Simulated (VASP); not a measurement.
# Al (a cell with a defect) in VASP: single point with PBE

Aim: the single point of Al (a cell with a defect) with PBE.

All numbers are computed with VASP 6.6.1; they aren't measurements. Logs are shortened: lines on timing, memory, paths and dates and some standing lists are left out, and cuts for length are marked.

## 1. The cell of the first run

The cell holds a defect, 33 atoms: a = 8.105 Å, b = 8.105 Å, c = 8.105 Å, α = 90.00°, β = 90.00°, γ = 90.00°.

## 2. Single point, PBE

Input file INCAR:

```
PREC     = Accurate       # precision mode
ENCUT    = 520            # plane-wave cutoff, eV
EDIFF    = 1E-7           # SCF threshold, eV
ISMEAR   = 0              # smearing method
SIGMA    = 0.1            # smearing width, eV
LREAL    = Auto         
LASPH    = True           # aspherical terms in the spheres
NELM     = 100            # most SCF steps
ALGO     = Normal         # electronic algorithm
ISIF     = 2              # what is computed and relaxed
LWAVE    = False          # write WAVECAR
LCHARG   = True           # write CHGCAR
GGA      = PE             # functional
LELF     = True           # ELF
LVHAR    = True         
NBANDS   = 72             # bands
```

Input file KPOINTS:

```
regular mesh
0
Gamma
  2 2 2
```

Input file POSCAR:

```
Al
1.0
    8.1048400000      0.0000000000      0.0000000000
    0.0000000000      8.1048400000      0.0000000000
    0.0000000000      0.0000000000      8.1048400000
Al
33
Direct
    0.4999096836      0.0013828774      0.0062990756
    0.7306547692      0.2543522142     -0.0062273901
    0.7435603911      0.0023609349      0.2519657390
   -0.0000895761     -0.0253639800      0.0330796166
    0.2691632407      0.2543520908     -0.0062268965
    0.4999094368      0.5086210215      0.0191364666
    0.7435680408      0.7557304031      0.0053375514
    0.2562593463      0.0023611817      0.2519668494
    0.4999091901      0.2501763144      0.2463399648
    0.7520465549      0.4975017397      0.2515806604
    0.4999095602     -0.0114409415      0.4990766011
    0.7141943579      0.2457345241      0.5039477645
    0.7306579772      0.0139148953      0.7533334403
   -0.0000900696      0.5308395971     -0.0181969046
    0.2562509562      0.7557294160      0.0053371812
   -0.0000914269      0.2552026937      0.1597520741
    0.2477721954      0.4975007526      0.2515805371
    0.4999101771      0.7538305506      0.2538530064
   -0.0000904398      0.0258863839      0.4769010863
    0.2856243923      0.2457341539      0.5039478879
    0.4999095602      0.5131824934      0.4945147591
    0.7520533410      0.7560996886      0.5102141436
    0.2691599094      0.0139146485      0.7533331935
    0.4999090667      0.2532078363      0.7544825067
    0.7141885589      0.5037486243      0.7619613712
   -0.0000906866      0.7338326235      0.2738656161
   -0.0000901930      0.3613392738      0.4387670824
    0.2477668899      0.7560995652      0.5102143904
   -0.0000901930      0.2387826287      0.7688943890
    0.2856303147      0.5037480074      0.7619618648
    0.4999095602      0.7613592619      0.7575256267
   -0.0000919204      0.8479260541      0.7525247877
   -0.0000901930      0.5689193124      0.6463711807
```

Potentials or basis: VASP PAW PBE potentials, release 64 (Al).

Run with:

```bash
$ cat potpaw_PBE.64/Al/POTCAR > POTCAR
$ mpirun -np 1 vasp_std > vasp.out
```

OUTCAR:

```text
PREC = Accurate
   ENCUT = 520
   EDIFF = 1E-7
   ISMEAR = 0
   LREAL = Auto
   LASPH = True
   NELM = 100
   ISIF = 2
   GGA = PE

 ion  position               nearest neighbor table
   1  0.500  0.001  0.006-  13 2.78   2 2.78  23 2.78   5 2.78  31 2.80   9 2.80   7 2.80  15 2.80
                             3 2.80   8 2.80  18 2.84  24 2.89
   2  0.731  0.254  0.994-  16 2.56  24 2.69  13 2.76  25 2.76   9 2.77   1 2.78   6 2.79  29 2.85
                            10 2.88   3 2.93  14 3.13   4 3.16
   3  0.744  0.002  0.252-   4 2.74  19 2.77   1 2.80  11 2.81   9 2.82  18 2.82   7 2.83  12 2.85
                            22 2.89   2 2.93  16 3.01  26 3.01
   4  1.000  0.975  0.033-  16 2.49  32 2.50   8 2.74   3 2.74  15 2.74   7 2.74  26 2.76  29 3.03
                             5 3.16   2 3.16  23 3.16  13 3.16
   5  0.269  0.254  0.994-  16 2.56  24 2.69  23 2.76  30 2.76   9 2.77   1 2.78   6 2.79  29 2.85
                            17 2.88   8 2.93  14 3.13   4 3.16
   6  0.500  0.509  0.019-  30 2.71  25 2.71  18 2.75  10 2.78  17 2.78   9 2.79   2 2.79   5 2.79
                            15 2.81   7 2.81  31 2.95  24 2.98
   7  0.744  0.756  0.005-   4 2.74  14 2.77   1 2.80   6 2.81  31 2.82  18 2.82   3 2.83  25 2.85
                            10 2.89  13 2.93  32 3.01  26 3.01
   8  0.256  0.002  0.252-   4 2.74  19 2.77   1 2.80  11 2.81   9 2.82  18 2.82  15 2.83  20 2.85
                            28 2.89   5 2.93  16 3.01  26 3.01
   9  0.500  0.250  0.246-  20 2.72  12 2.72   5 2.77   2 2.77   6 2.79   1 2.80   8 2.82   3 2.82
[... 25 lines left out ...]
  22  0.752  0.756  0.510-  33 2.75  11 2.78  26 2.78  21 2.84  31 2.86  13 2.88   3 2.89  25 2.91
                            32 2.91  18 2.91  10 2.96  19 2.98
  23  0.269  0.014  0.753-  32 2.56  24 2.69   5 2.76  20 2.76  31 2.77   1 2.78  11 2.79  29 2.85
                            28 2.88  15 2.93  19 3.13   4 3.16
  24  0.500  0.253  0.754-  20 2.67  12 2.67  30 2.67  25 2.67   2 2.69   5 2.69  13 2.69  23 2.69
                             1 2.89  21 2.98  11 2.98   6 2.98
  25  0.714  0.504  0.762-  33 2.55  24 2.67   6 2.71  31 2.72   2 2.76  21 2.78   7 2.85  22 2.91
                            14 2.93  12 2.96  29 3.16
  26  1.000  0.734  0.274-   4 2.76  10 2.78  17 2.78  22 2.78  28 2.78  14 2.88  19 2.88   7 3.01
                            15 3.01   3 3.01   8 3.01  27 3.30  33 3.30
  27  1.000  0.361  0.439-  33 2.38  16 2.42  20 2.55  12 2.55  19 2.74  17 2.75  10 2.75  29 2.85
                            26 3.30
  28  0.248  0.756  0.510-  33 2.75  11 2.78  26 2.78  21 2.84  31 2.86  23 2.88   8 2.89  30 2.91
                            32 2.91  18 2.91  17 2.96  19 2.98
  29  1.000  0.239  0.769-  23 2.85  13 2.85   5 2.85   2 2.85  33 2.85  27 2.85  19 2.93  14 2.93
                             4 3.03  20 3.16  12 3.16  30 3.16  25 3.16  32 3.17  16 3.17
  30  0.286  0.504  0.762-  33 2.55  24 2.67   6 2.71  31 2.72   5 2.76  21 2.78  15 2.85  28 2.91
                            14 2.93  20 2.96  29 3.16
  31  0.500  0.761  0.758-  25 2.72  30 2.72  13 2.77  23 2.77  11 2.79   1 2.80  15 2.82   7 2.82
                            28 2.86  22 2.86  21 2.93   6 2.95
  32  1.000  0.848  0.753-  33 2.42   4 2.50  13 2.56  23 2.56  19 2.66  22 2.91  28 2.91   7 3.01
                            15 3.01  29 3.17  14 3.17
  33  1.000  0.569  0.646-  27 2.38  32 2.42  30 2.55  25 2.55  14 2.74  22 2.75  28 2.75  29 2.85
                            26 3.30

  LATTYP: Found a simple cubic cell.
 ALAT       =     8.1048400000

  Lattice vectors:

 A1 = (   8.1048400000,   0.0000000000,   0.0000000000)
 A2 = (   0.0000000000,   8.1048400000,   0.0000000000)
 A3 = (   0.0000000000,   0.0000000000,   8.1048400000)

Analysis of symmetry for initial positions (statically):
=====================================================================
 Subroutine PRICEL returns:
 Original cell was already a primitive cell.

 Routine SETGRP: Setting up the symmetry group for a
 simple cubic supercell.

 Subroutine GETGRP returns: Found  2 space group operations
 (whereof  1 operations were pure point group operations)
 out of a pool of 48 trial point group operations.

The static configuration has the point symmetry C_1 .
 The point group associated with its full space group is C_1h.

Analysis of symmetry for dynamics (positions and initial velocities):
=====================================================================
 Subroutine PRICEL returns:
 Original cell was already a primitive cell.

 Routine SETGRP: Setting up the symmetry group for a
 simple cubic supercell.

 Subroutine GETGRP returns: Found  2 space group operations
 (whereof  1 operations were pure point group operations)
 out of a pool of 48 trial point group operations.

The dynamic configuration has the point symmetry C_1 .
 The point group associated with its full space group is C_1h.

 Subroutine INISYM returns: Found  2 space group operations
 (whereof  1 operations are pure point group operations),
 and found     1 'primitive' translations

----------------------------------------------------------------------------------------

                                     Primitive cell

[... 93 lines left out ...]
     0.000000000  0.061691532  0.000000000     0.000000000  0.500000000  0.000000000
     0.000000000  0.000000000  0.061691532     0.000000000  0.000000000  0.500000000

  Length of vectors
     0.061691532  0.061691532  0.061691532

  Shift w.r.t. Gamma in fractional coordinates (k-lattice)
     0.000000000  0.000000000  0.000000000

 Subroutine IBZKPT returns following result:
 ===========================================

 Found      8 irreducible k-points:

 Following reciprocal coordinates:
            Coordinates               Weight
  0.000000  0.000000  0.000000      1.000000
  0.500000  0.000000  0.000000      1.000000
  0.000000  0.500000  0.000000      1.000000
  0.000000  0.000000  0.500000      1.000000
  0.500000  0.500000  0.000000      1.000000
  0.000000  0.500000  0.500000      1.000000
  0.500000  0.000000  0.500000      1.000000
  0.500000  0.500000  0.500000      1.000000
   k-points           NKPTS =      8   k-points in BZ     NKDIM =      8   number of bands    NBANDS=     72
   number of dos      NEDOS =    301   number of ions     NIONS =     33
   total plane-waves  NPLWV = 216000
   dimension x,y,z NGX =    60 NGY =   60 NGZ =   60
   dimension x,y,z NGXF=   120 NGYF=  120 NGZF=  120
   ions per type =              33
   NGX,Y,Z   is equivalent  to a cutoff of  12.31, 12.31, 12.31 a.u.
   NGXF,Y,Z  is equivalent  to a cutoff of  24.61, 24.61, 24.61 a.u.
 SYSTEM =  unknown system
   PREC   = accura    normal or accurate (medium, high low for compatibility)
   ISTART =      0    job   : 0-new  1-cont  2-samecut
   ICHARG =      2    charge: 1-file 2-atom 10-const
   ISPIN  =      1    spin polarized calculation?
   LNONCOLLINEAR =      F non collinear calculations
   LSORBIT =      F    spin-orbit coupling
   LASPH  =      T    aspherical Exc in radial PAW
   ENCUT  =  520.0 eV  38.22 Ry    6.18 a.u.  15.07 15.07 15.07*2*pi/ulx,y,z
   NELM   =    100;   NELMIN=  2; NELMDL= -5     # of ELM steps
   EDIFF  = 0.1E-06   stopping-criterion for ELM
   LREAL  =      T    real-space projection
   EDIFFG = 0.1E-05   stopping-criterion for IOM
   NSW    =      0    number of steps for IOM
   IBRION =     -1    ionic relax: 0-MD 1-quasi-New 2-CG
   NFREE  =      0    steps in history (QN), initial steepest desc. (CG)
   ISIF   =      2    stress and relaxation
   ISYM   =      2    0-nonsym 1-usesym 2-fastsym
   POTIM  = 0.5000    time-step for ionic-motion
   TEBEG  =    0.0;   TEEND  =   0.0 temperature during run
   PSTRESS=    0.0 pullay stress
   NELECT =      99.0000    total number of electrons
   NUPDOWN=      -1.0000    fix difference up-down
   EMIN   =  10.00;   EMAX   =-10.00  energy-range for DOS
   EFERMI =   0.00;   METHOD = LEGACY
   ISMEAR =     0;   SIGMA  =   0.10  broadening in eV -4-tet -1-fermi 0-gaus
   EFERMI_NEDOS =   21; number of points for ismear=-14 and -15
   IALGO  =     38    algorithm
   IMIX   =      4    mixing-type and parameters
     AMIX     =   0.40;   BMIX     =  1.00
     AMIX_MAG =   1.60;   BMIX_MAG =  1.00
  volume/ion in A,a.u.               =      16.13       108.87
  Fermi-wavevector in a.u.,A,eV,Ry     =   0.934420  1.765798 11.879800  0.873141
  Thomas-Fermi vector in A             =   2.061223
   LORBIT       =      0    0 simple, 1 ext, 2 COOP (PROOUT), +10 PAW based schemes
   GGA     = PE    functional components
   LHFCALC =     F    Hartree Fock is set to
   AEXX    =    0.0000 exact exchange contribution
   IVDW    =     0    specifies the selected vdW correction
   LEPSILON=     F    determine dielectric tensor
   LRPA    =     F    only Hartree local field effects (RPA)
 non-spin polarized calculation
 Gauss-broadening in eV      SIGMA  =   0.10
  energy-cutoff  :      520.00
  volume of cell :      532.39
 maximum number of plane-waves:     14400
   NGX = 31   NGY = 31   NGZ = 31

 number of electron      99.0000000 magnetization

 Free energy of the ion-electron system (eV)
  ---------------------------------------------------
  ext. energy  EPLUGINS =         0.00000000
  ---------------------------------------------------
  free energy    TOTEN  =      -120.99242586 eV

  energy without entropy =     -120.94017490  energy(sigma->0) =     -120.96630038

 E-fermi :   7.9110     XC(G=0): -10.2629

 val. band max:        7.8866610010   @ k =   0.5000   0.0000   0.0000
 cond. band min:       7.9214819683   @ k =   0.0000   0.5000   0.0000
 fundamental gap:      0.0348209673
 Fermi energy:         7.9109882736

 k-point     1 :       0.0000    0.0000    0.0000
  band No.  band energies     occupation
      1      -3.0955      2.00000
      2      -1.0093      2.00000
      3      -0.9180      2.00000
      4      -0.8774      2.00000
      5      -0.8633      2.00000
      6      -0.7753      2.00000
[... 501 lines left out ...]
     60      11.0163      0.00000
     61      11.1854      0.00000
 [bands above 61 left out]

------------------------ aborting loop because EDIFF is reached ----------------------------------------

  FORCE on cell =-STRESS in cart. coord.  units (eV):
  Direction    XX          YY          ZZ          XY          YZ          ZX
  --------------------------------------------------------------------------------------
  -------------------------------------------------------------------------------------
  Total       21.4446603     15.2604200     15.2568993      0.0000000      5.1581553      0.0000000
  in kB       64.5351638     45.9244255     45.9138303      0.0000000     15.5228571      0.0000000
  external PRESSURE =      52.1244732 kB  Pullay stress =       0.0000000 kB

 VOLUME and BASIS-vectors are now :
 -----------------------------------------------------------------------------
  energy-cutoff  :      520.00
  volume of cell :      532.39
      direct lattice vectors                 reciprocal lattice vectors
     8.104840000  0.000000000  0.000000000     0.123383065  0.000000000  0.000000000
     0.000000000  8.104840000  0.000000000     0.000000000  0.123383065  0.000000000
     0.000000000  0.000000000  8.104840000     0.000000000  0.000000000  0.123383065

 POSITION                                       TOTAL-FORCE (eV/Angst)
 -----------------------------------------------------------------------------------
      4.05169      0.01121      0.05105         0.000000      0.003372     -0.000793
      5.92184      2.06148      8.05437         0.002672     -0.001618      0.002381
      6.02644      0.01913      2.04214        -0.000006     -0.000028     -0.000121
      8.10411      7.89927      0.26810         0.000000     -0.002855     -0.002047
      2.18152      2.06148      8.05437        -0.002672     -0.001618      0.002381
      4.05169      4.12229      0.15510         0.000000      0.000047     -0.000555
[... 25 lines left out ...]
      8.10409      6.87231      6.09909         0.000000     -0.000874      0.004088
      8.10411      4.61100      5.23874         0.000000      0.006446     -0.000955
 -----------------------------------------------------------------------------------
    total drift:                               -0.006217     -0.020525     -0.007707

  FREE ENERGIE OF THE ION-ELECTRON SYSTEM (eV)
  ---------------------------------------------------
  free  energy   TOTEN  =      -120.9924258641 eV

  energy  without entropy=     -120.9401749035  energy(sigma->0) =     -120.96630038
```

Wall time 3.4 min (1 thread of Intel Xeon 6975P-C (Granite Rapids), shared host); peak memory 0.55 GiB.

Results:

- Free energy: -120.9924 eV
- Pressure: 5.2 GPa
- Largest force: 0.007 eV/Å
- Band gap on the k mesh: zero (an odd number of electrons rules out a gap without spin polarisation)

Forces on the atoms (eV/Å):
```
Al   0.000  0.003 -0.001
Al   0.003 -0.002  0.002
Al   0.000  0.000  0.000
Al   0.000 -0.003 -0.002
Al  -0.003 -0.002  0.002
Al   0.000  0.000 -0.001
Al   0.001 -0.002 -0.001
Al   0.000  0.000  0.000
Al   0.000  0.000 -0.002
Al   0.001 -0.002  0.003
Al   0.000 -0.002 -0.003
Al   0.002  0.002 -0.002
Al  -0.001  0.000  0.000
Al   0.000 -0.002 -0.001
Al  -0.001 -0.002 -0.001
Al   0.000  0.001  0.000
Al  -0.001 -0.002  0.003
Al   0.000  0.001  0.000
Al   0.000  0.001 -0.003
Al  -0.002  0.002 -0.002
Al   0.000 -0.001  0.001
Al  -0.005 -0.001  0.002
Al   0.001  0.000  0.000
Al   0.000  0.002 -0.002
Al   0.002  0.000  0.002
Al   0.000  0.004  0.001
Al   0.000 -0.001 -0.001
Al   0.005 -0.001  0.002
Al   0.000 -0.001  0.002
Al  -0.002  0.000  0.002
Al   0.000  0.001 -0.001
Al   0.000 -0.001  0.004
Al   0.000  0.006 -0.001
```

Caveat: the k points lie up to 0.39 Å⁻¹ apart, too coarse for converged energies and pressures of a metal.

The gap in the log of VASP goes by the Fermi energy; the results here count the filled bands.